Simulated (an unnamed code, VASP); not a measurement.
# MgSe: VASP beside the unnamed code

INCAR

```
PREC = Accurate
ENCUT = 520
EDIFF = 1E-7
ISMEAR = -1
SIGMA = 0.02
LREAL = F
LASPH = T
NELM = 100
ALGO = Normal
ISIF = 2
LWAVE = F
LCHARG = T
GGA = PE
LELF = T
LVHAR = T
NBANDS = 16
```

KPOINTS

```
Automatic mesh
0
Gamma
  12 12 4
```

File POSCAR:

```
MgSe
1.0
    4.0194977123      0.0000000000      0.0000000000
   -2.0097488562      3.4809871293      0.0000000000
    0.0000000000      0.0000000000      6.3194271064
Mg Se
2 2
Direct
    0.0000000000      0.0000000000      0.0000000000
    0.0000000000      0.0000000000      0.5000000000
    0.3333333333      0.6666666667      0.2500000000
    0.6666666667      0.3333333333      0.7500000000
```

Input for the unnamed code:

```yaml
crystal:
  lattice:
    - [4.0194977123, 0.0, 0.0]
    - [-2.0097488562, 3.4809871293, 0.0]
    - [0.0, 0.0, 6.3194271064]
  atoms:
    - { symbol: Mg, position: [0.0, 0.0, 0.0] }
    - { symbol: Mg, position: [0.0, 0.0, 0.5] }
    - { symbol: Se, position: [0.3333333333, 0.6666666667, 0.25] }
    - { symbol: Se, position: [0.6666666667, 0.3333333333, 0.75] }
kpoints:
  mp_grid: { grid: [12, 12, 4] }
  band_path:
    path:
      - [0.0, 0.0, 0.0]
      - [0.5, 0.0, 0.0]
      - [0.3333333333, 0.3333333333, 0.0]
      - [0.0, 0.0, 0.5]
      - [0.5, 0.0, 0.5]
      - [0.3333333333, 0.3333333333, 0.5]
    npoints: 1
hamiltonian:
  xc: pbe
scf:
  occupations: { method: fermi_dirac, width: 0.02 }
  n_extra_bands: 5
output:
  forces: true
  stress: true
  eigenvalues: true
```

Change from the starting cell: epitaxial_xy strain +4.5%.

Alike in both runs: task single point; functional PBE; k mesh 12 × 12 × 4; occupations fermi-dirac, width 0.02 eV; no spin polarisation.

|  | VASP | unnamed code |
| --- | --- | --- |
| version | VASP 6.6.1 | unnamed code |
| potentials or method | VASP PAW PBE potentials, release 64 (Mg, Se) | plane waves, PAW |
| plane-wave cutoff (eV) | 520 | 420 |
| valence electrons in the cell | 16 | 52 |

```tsv
	VASP	unnamed code	unnamed code less VASP
gap on the k mesh at the Fermi level (eV)	1.56	1.58	+0.013
pressure (GPa)	-2.8	-2.7	+0.12
traceless stress, the component that is largest in VASP (GPa)	3.49	3.52	+0.034
```

With one functional, cell and mesh, what is left measures potentials, basis and numerics. VASP's potentials hold 16 valence electrons a cell and the unnamed code's 52, so a difference there can come from the potentials and not from the codes.
